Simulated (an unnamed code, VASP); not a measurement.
Sc in VASP and in the unnamed code

```
CELL_PARAMETERS angstrom
0.00000 2.31308 2.31308
2.31308 0.00000 2.31308
2.31308 2.31308 0.00000
ATOMIC_POSITIONS crystal
Sc 0.00000 0.00000 0.00000
```

Alike in both runs: task single point; functional PBE; k mesh 13 × 13 × 13; occupations fermi-dirac, width 0.1 eV; no spin polarisation.

|  | VASP | unnamed code |
| --- | --- | --- |
| version | VASP 6.6.1 | unnamed code |
| potentials or method | VASP PAW PBE potentials, release 64 (Sc_sv) | plane waves (420 eV) with PAW, scalar-relativistic |
| plane-wave cutoff (eV) | 500 | 420 |
| valence electrons in the cell | 11 | 11 |

```csv
,VASP,unnamed code,unnamed code less VASP
pressure (GPa),0.0,0.0,-0.01
```

With one functional, cell and mesh, what is left measures potentials, basis and numerics.

Cost of the runs:

- unnamed code: 2.3 s of wall time on 1 thread of an Intel Xeon Platinum 8259CL (Skylake/Cascade Lake), started by `dft run input.yaml --threads 1 --pin off --max-ram 3584MiB --backend cpu --events-out ev --progress --plain --runs-dir out`.

Each time is that of a single run on a host shared with other jobs, which can slow it. A run may also have computed things that aren't shown. The unnamed code was a development build. These times show the scale of the cost.
